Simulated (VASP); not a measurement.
Set up this calculation in VASP 6.6.1, as the native input.

```yaml
Task: single point
Functional: PBE
Potentials_or_basis: VASP PAW PBE potentials, release 64 (Be, Fe)
Cutoff: 520 eV
k_mesh: 7 × 7 × 7, shifted
Occupations: fermi-dirac, width 0.0835 eV
Spin: no spin polarisation
Dipole_correction: no
k_mesh_for_the_DOS: 11 × 11 × 11
Occupations_for_the_DOS: tetrahedron
Further_INCAR_settings: ALGO = Normal; EDIFF = 1e-06
```

BeFe:

```
Be Fe
1.0
     2.68860    0.01997    0.00238
     0.01997    2.60404   -0.08901
     0.00238   -0.08901    2.54791
Be Fe
1 1
Direct
  0.93743 0.90256 0.00870
  0.50490 0.46333 0.50149
```

These files were run (other wordings do the same):

POSCAR

```
BeFe
1.0
    2.6885960000      0.0199660000      0.0023830000
    0.0199660000      2.6040430000     -0.0890090000
    0.0023830000     -0.0890090000      2.5479090000
Be Fe
1 1
Direct
    0.9374300000      0.9025610000      0.0086970000
    0.5049020000      0.4633290000      0.5014900000
```

INCAR.step1

```
PREC = Accurate
ENCUT = 520
EDIFF = 1E-6
ISMEAR = -1
SIGMA = 0.0835
LREAL = F
LASPH = T
NELM = 120
ALGO = Normal
ISIF = 2
LWAVE = F
LCHARG = T
LMAXMIX = 4
GGA = PE
NBANDS = 12
GGA_COMPAT = F
NEDOS = 2001
LORBIT = 11
```

KPOINTS.step1

```
Automatic mesh
0
Gamma
  7 7 7
  0.5 0.5 0.5
```

INCAR.step2

```
PREC = Accurate
ENCUT = 520
EDIFF = 1E-6
ISMEAR = -5
SIGMA = 0.0835
LREAL = F
LASPH = T
NELM = 120
ALGO = Normal
ISIF = 2
LWAVE = F
LCHARG = F
LMAXMIX = 4
GGA = PE
LORBIT = 10
NEDOS = 2001
ICHARG = 11
GGA_COMPAT = F
```

KPOINTS.step2

```
regular mesh
0
Gamma
  11 11 11
```

Potentials or basis: VASP PAW PBE potentials, release 64 (Be, Fe).

Command:

```sh
$ cat potpaw_PBE.64/Be/POTCAR potpaw_PBE.64/Fe/POTCAR > POTCAR
$ cp INCAR.step1 INCAR
$ cp KPOINTS.step1 KPOINTS
$ mpirun -np 1 vasp_std > vasp.out
$ cp INCAR.step2 INCAR
$ cp KPOINTS.step2 KPOINTS
$ mpirun -np 1 vasp_std > vasp.out
```

It gave:

```json
{
  "Valence electrons inside the program's atomic spheres": "Be 1.25; Fe 7.51"
}
```

Caveat: the run has no spin polarisation.

Run time: 86 s on 1 thread of Intel Xeon 8481C (shared host), peak memory 0.25 GiB.
